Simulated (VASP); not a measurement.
Crystal: Zn4S3O.

```xyz
8
Lattice="3.6826 0.0105 -0.0007 0.0105 3.6360 -0.0168 -0.0018 -0.0462 10.2978" Properties=species:S:1:pos:R:3 pbc="T T T"
Zn    1.9356    3.6027    5.9150
Zn   -0.0980    1.8814    8.9898
Zn    1.7460   -0.0017    1.3468
Zn   -0.0529    1.8517    4.3056
S    -0.0490    3.5146    7.4393
S     1.9567    1.9026    0.0247
S     0.0444    3.5785    2.8195
O     1.9287    1.7095    5.1162
```

```yaml
Program: VASP 6.6.1
Task: relaxation of cell and atoms
Functional: PBE
Potentials_or_basis: VASP PAW PBE potentials, release 64 (Zn, S, O)
Cutoff: 600 eV
k_mesh: 4 × 4 × 2
Occupations: gaussian, width 0.1 eV
Spin: no spin polarisation
```

At the start: pressure 5.6 GPa; volume 17.24 Å³/atom.

Task: How do energy, volume and symmetry change on relaxing?

Result: Over 16 steps the energy falls by 107.7 meV/atom and the volume is 17.95 Å³/atom (+4.1 %); space group P1 (No. 1, to 0.1 Å) before, P-4m2 (No. 115, to 0.1 Å).

Step by step:
| step | energy change (eV) | largest force (eV/Å) | pressure (GPa) | volume (Å³) |
| --- | --- | --- | --- | --- |
| 1 | 0.0000 | 2.4071 | 5.57 | 137.88 |
| 2 | -0.6245 | 0.6493 | -3.11 | 150.13 |
| 3 | -0.6288 | 0.7077 | -2.51 | 148.89 |
| 4 | -0.7954 | 0.4505 | -0.61 | 144.62 |
| 5 | -0.8252 | 0.2739 | 0.82 | 142.07 |
| 6 | -0.8474 | 0.2196 | 0.05 | 143.35 |
| 7 | -0.8485 | 0.2060 | -0.13 | 143.70 |
| 8 | -0.8553 | 0.1099 | -0.08 | 143.61 |
| 9 | -0.8576 | 0.1333 | -0.03 | 143.51 |
| 10 | -0.8597 | 0.0575 | 0.04 | 143.38 |
| 11 | -0.8599 | 0.0625 | 0.07 | 143.33 |
| 12 | -0.8607 | 0.0467 | -0.05 | 143.54 |
| 13 | -0.8608 | 0.0404 | -0.10 | 143.66 |
| 14 | -0.8615 | 0.0322 | 0.04 | 143.42 |
| 15 | -0.8616 | 0.0322 | 0.11 | 143.31 |
| 16 | -0.8620 | 0.0239 | -0.04 | 143.58 |

Final structure:
```cif
data_structure
_symmetry_space_group_name_H-M 'P 1'
_symmetry_Int_Tables_number 1
_cell_length_a 3.7434
_cell_length_b 3.7447
_cell_length_c 10.2424
_cell_angle_alpha 90.022
_cell_angle_beta 90.008
_cell_angle_gamma 89.998
_cell_volume 143.58
loop_
_atom_site_label
_atom_site_type_symbol
_atom_site_fract_x
_atom_site_fract_y
_atom_site_fract_z
_atom_site_occupancy
Zn1 Zn 0.50113 0.99759 0.59145 1
Zn2 Zn 0.99932 0.50133 0.86269 1
Zn3 Zn 0.49781 0.00265 0.13693 1
Zn4 Zn 0.00182 0.49807 0.40895 1
S1 S 0.00125 0.00129 0.72664 1
S2 S 0.49948 0.50210 0.99972 1
S3 S 0.99812 0.99839 0.27331 1
O1 O 0.50107 0.49859 0.50031 1
```

Caveat: the k points lie up to 0.42 Å⁻¹ apart in the final cell.

The PBE cell relaxation behind this (8 atoms in its input) took 18 min of wall time on one MPI rank of virtual AMD Turin. Command: `mpirun -np 1 vasp_std > vasp.out`. The host was shared, so the time is rough.
